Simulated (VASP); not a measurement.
**Li8Nb8O25 (a cell with a defect): electric field gradients with PBE**

System: Li8Nb8O25 (a cell with a defect).

```
CELL_PARAMETERS angstrom
2.59495 1.49820 4.67222
-5.18990 2.99639 9.34445
0.00000 -5.99278 9.34445
ATOMIC_POSITIONS crystal
Li 0.77892 0.33496 0.35590
Li 0.22607 0.10499 0.10593
Li 0.71366 0.35943 0.85660
Li 0.20485 0.11746 0.60653
Li 0.69587 0.86480 0.35656
Li 0.20477 0.61248 0.10580
Li 0.70708 0.86432 0.87179
Li 0.31196 0.63495 0.62145
Nb 0.03138 0.50308 0.49238
Nb 0.49932 0.25027 0.24986
Nb 0.98914 0.51006 0.99489
Nb 0.49306 0.25597 0.75232
Nb 0.98548 0.00781 0.50292
Nb 0.48397 0.73741 0.26454
Nb 0.99791 0.99857 0.00078
Nb 0.48805 0.75424 0.74943
O 0.27227 0.31821 0.44165
O 0.64991 0.44360 0.11695
O 0.88909 0.14654 0.31778
O 0.38916 0.07261 0.39066
O 0.78470 0.18548 0.07360
O 0.15121 0.38457 0.18806
O 0.28735 0.32444 0.93851
O 0.67146 0.43298 0.63836
O 0.89919 0.13170 0.82073
O 0.39482 0.07017 0.89189
O 0.77991 0.19459 0.57041
O 0.13917 0.37531 0.69984
O 0.28984 0.84303 0.43125
O 0.65045 0.93638 0.13578
O 0.87614 0.63462 0.32540
O 0.23351 0.62456 0.47794
O 0.78788 0.69318 0.06637
O 0.14367 0.88233 0.19819
O 0.28977 0.81849 0.94510
O 0.63664 0.94492 0.63108
O 0.90012 0.64209 0.80945
O 0.38672 0.57152 0.89040
O 0.68484 0.69637 0.57951
O 0.11752 0.89249 0.70166
O 0.48068 0.53518 0.31340
```

```
Program                : VASP 6.6.1
Task                   : electric field gradients
Functional             : PBE
Potentials or basis    : VASP PAW PBE potentials, release 64 (Li_sv, Nb_sv, O)
Cutoff                 : 520 eV
k mesh                 : 2 × 2 × 2, shifted
Occupations            : fermi-dirac, width 0.01 eV
Spin                   : collinear spin
Fixed moment           : 1 μB
Dipole correction      : no
Charge                 : -1
Further INCAR settings : LREAL = Auto; ALGO = Normal; EDIFF = 1e-08; NBANDS = 169; NELECT = 279.0
```

```json
{"Largest force": "0.085 eV/Å", "Net moment": "1.00 μB per cell", "Site moments": "Li -0.00, +0.00 (each value once); Nb -0.01, -0.00, +0.01, +0.00 (each value once); O +0.00, +0.04, -0.00, +0.01, +0.36, +0.43 (each value once) μB", "Largest electric field gradient by atom": "Li +0.5, +0.4, -0.3, +0.3, -0.5 (each value once); Nb -52.5, +31.4, +27.6, -24.0, -59.8, +42.5, +30.8, +58.4; O +25.1, -8.9, +20.6, +18.3, -18.2, +19.5, +24.3, +32.2, -19.7, -28.0, +22.3, +16.3, +36.0, +24.7, +13.2, -60.2, +36.4, -19.2, -19.0, -12.6, -20.5, +21.1, -14.1, -25.6, +81.7 V/Å²", "Valence electrons inside the program's atomic spheres": "Li 2.09, 2.06, 2.07, 2.08 (each value once); Nb 10.37, 10.46, 10.44, 10.43, 10.48, 10.40, 10.47 (each value once); O 5.07, 5.08, 5.09, 5.06, 5.00, 4.98 (each value once)"}
```

Forces on the atoms (eV/Å):
```
Li  -0.001 -0.009  0.002
Li  -0.004  0.008 -0.002
Li  -0.003 -0.005 -0.004
Li   0.008  0.011 -0.011
Li   0.001 -0.009 -0.004
Li  -0.008  0.012 -0.001
Li  -0.002 -0.001 -0.009
Li   0.001 -0.023 -0.001
Nb   0.011  0.018 -0.016
Nb   0.041  0.018  0.019
Nb   0.024  0.031  0.013
Nb   0.079  0.007 -0.003
Nb   0.028 -0.012  0.032
Nb   0.049  0.045 -0.034
Nb   0.084 -0.007  0.012
Nb   0.085 -0.006  0.001
O   -0.005  0.003  0.029
O    0.022  0.013 -0.025
O   -0.026 -0.027 -0.008
O   -0.030 -0.031 -0.015
O   -0.026  0.011  0.021
O   -0.002  0.006 -0.031
O   -0.004 -0.001  0.041
O    0.023 -0.007 -0.011
O   -0.042 -0.014  0.005
O   -0.066  0.005 -0.006
O   -0.033  0.004  0.025
O    0.003  0.014 -0.033
O   -0.003  0.030 -0.015
O   -0.004  0.006 -0.023
O   -0.015 -0.039  0.023
O   -0.041 -0.013 -0.003
O    0.015 -0.009  0.037
O   -0.035 -0.006  0.001
O   -0.025 -0.026  0.014
O    0.009 -0.011 -0.002
O   -0.038 -0.021 -0.032
O   -0.030  0.005  0.002
O   -0.041  0.015  0.016
O    0.005  0.026 -0.022
O   -0.007 -0.011  0.017
```

Electric field gradients, principal values (V/Å²):
| atom | least | middle | greatest (by size) |
| --- | --- | --- | --- |
| 1 Li | -0.123 | -0.382 | 0.505 |
| 2 Li | -0.059 | -0.364 | 0.423 |
| 3 Li | -0.054 | -0.392 | 0.446 |
| 4 Li | -0.089 | -0.419 | 0.507 |
| 5 Li | 0.019 | 0.322 | -0.341 |
| 6 Li | -0.026 | -0.271 | 0.297 |
| 7 Li | -0.107 | -0.357 | 0.464 |
| 8 Li | 0.078 | 0.400 | -0.478 |
| 9 Nb | 16.477 | 36.045 | -52.522 |
| 10 Nb | -0.691 | -30.712 | 31.403 |
| 11 Nb | -0.271 | -27.320 | 27.592 |
| 12 Nb | 6.500 | 17.494 | -23.994 |
| 13 Nb | 15.881 | 43.930 | -59.811 |
| 14 Nb | -9.443 | -33.066 | 42.510 |
| 15 Nb | -5.378 | -25.452 | 30.830 |
| 16 Nb | -3.938 | -54.466 | 58.404 |
| 17 O | -1.967 | -23.136 | 25.103 |
| 18 O | 2.529 | 6.336 | -8.865 |
| 19 O | -4.774 | -15.854 | 20.628 |
| 20 O | -3.750 | -14.581 | 18.331 |
| 21 O | 0.874 | 17.363 | -18.237 |
| 22 O | -0.520 | -19.006 | 19.526 |
| 23 O | -3.032 | -21.255 | 24.287 |
| 24 O | -5.497 | -26.730 | 32.227 |
| 25 O | 4.733 | 14.969 | -19.701 |
| 26 O | 4.206 | 23.763 | -27.970 |
| 27 O | -2.247 | -20.089 | 22.336 |
| 28 O | -4.475 | -11.814 | 16.290 |
| 29 O | -12.062 | -23.906 | 35.968 |
| 30 O | -2.137 | -22.543 | 24.681 |
| 31 O | -4.668 | -8.581 | 13.249 |
| 32 O | 3.774 | 56.393 | -60.167 |
| 33 O | -2.791 | -33.640 | 36.431 |
| 34 O | 1.924 | 17.241 | -19.166 |
| 35 O | 1.420 | 17.561 | -18.981 |
| 36 O | 2.065 | 10.575 | -12.640 |
| 37 O | 1.005 | 19.494 | -20.499 |
| 38 O | -6.285 | -14.768 | 21.052 |
| 39 O | 1.698 | 12.423 | -14.121 |
| 40 O | 7.038 | 18.539 | -25.576 |
| 41 O | -16.347 | -65.399 | 81.746 |

Wall time 2.8 min on 1 × NVIDIA H100 80GB with 1 thread of Intel Xeon 8481C, on a shared host, peak memory 1.7 GiB.

Caveat: the k points lie up to 0.57 Å⁻¹ apart; the cell carries a net charge on a neutralising background, which shifts energy and pressure; without QUAD_EFG the Cq values of the log hold for a quadrupole moment of 1 mb, not for the nuclei; the total moment is fixed, so each spin has its own Fermi level and the state may be an excited one.
